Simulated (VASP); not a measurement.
Set up this calculation in VASP 6.6.1, as the native input.

```
Task                   : single point
Functional             : PBE
Potentials or basis    : VASP PAW PBE potentials, release 64 (Y_sv, N)
Cutoff                 : 600 eV
k mesh                 : 8 × 8 × 8
Occupations            : gaussian, width 0.01 eV
Spin                   : no spin polarisation
Dipole correction      : no
Further INCAR settings : ALGO = Normal; EDIFF = 1e-06; NBANDS = 15
```

The structure of YN lies in POSCAR:

```
YN
1.0
    0.0000000000      2.6337218772      2.6337218772
    2.6337218772      0.0000000000      2.6337218772
    2.6337218772      2.6337218772      0.0000000000
Y N
1 1
Direct
    0.0000000000      0.0000000000      0.0000000000
    0.2500000000      0.2500000000      0.2500000000
```

The input as run:

INCAR

```
SYSTEM = YN
PREC = Accurate
ENCUT = 600
EDIFF = 1E-6
ISMEAR = 0
SIGMA = 0.01
LREAL = .False.
LASPH = .True.
NELM = 120
ALGO = Normal
ISIF = 2
LWAVE = .False.
LCHARG = .False.
GGA = PE
NBANDS = 15
GGA_COMPAT = .False.
```

KPOINTS

```
regular mesh
0
Gamma
  8 8 8
  0 0 0
```

Potentials or basis: VASP PAW PBE potentials, release 64 (Y_sv, N).

Launch:

```console
$ cat potpaw_PBE.64/Y_sv/POTCAR potpaw_PBE.64/N/POTCAR > POTCAR
$ mpirun -np 1 vasp_std > vasp.out
```

Results of the run:

```
Pressure               : 0.5 GPa
Band gap on the k mesh : 2.06 eV, indirect (least direct gap 2.21 eV)
```

Run time: 12 s on 1 thread of AMD EPYC 9R45 96-Core Processor (Zen 5), with other jobs on the host, peak memory 0.16 GiB.
